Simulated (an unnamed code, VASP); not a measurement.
SiW3: VASP beside the unnamed code

```
Si W
1.0
    -2.60377    2.60377    2.60377
     2.60377   -2.60377    2.60377
     2.60377    2.60377   -2.60377
Si W
1 3
Direct
  0.00000 0.00000 0.00000
  0.51920 0.51920 0.00000
  0.50000 0.00000 0.50000
  0.00000 0.50000 0.50000
```

Alike in both runs: task single point; functional PBE; k mesh 14 × 14 × 14; occupations gaussian, width 0.15 eV; no spin polarisation.

|  | VASP | unnamed code |
| --- | --- | --- |
| version | VASP 6.6.1 | unnamed code |
| potentials or method | VASP PAW PBE potentials, release 64 (Si, W_sv) | scalar-relativistic, plane waves, PAW |
| plane-wave cutoff (eV) | 520 | 420 |
| valence electrons in the cell | 46 | 46 |

|  | VASP | unnamed code | unnamed code less VASP |
| --- | --- | --- | --- |
| gap on the k mesh at the Fermi level (eV) | none | none | - |
| pressure (GPa) | 0.6 | 0.3 | -0.35 |
| traceless stress, the component that is largest in VASP (GPa) | 1.11 | 1.10 | -0.009 |
| rms of the force components (eV/Å) | 0.325 | 0.324 | -0.0004 |

Atom by atom the forces differ by 0.001 eV/Å (rms over components). A gap of «none» marks a metal or a gap that the smearing closes.

Spin-orbit coupling is off throughout.

How long it took:

- unnamed code: 31 s of wall time on 1 thread of an Intel Xeon Platinum 8259CL (Skylake/Cascade Lake), started by `dft run input.yaml --threads 1 --pin off --max-ram 2560MiB --backend cpu --events-out ev --progress --plain --runs-dir out`.

Each time is that of a single run on a host shared with other jobs, which can slow it. A time includes anything else that the run computed. The unnamed code was a development build.
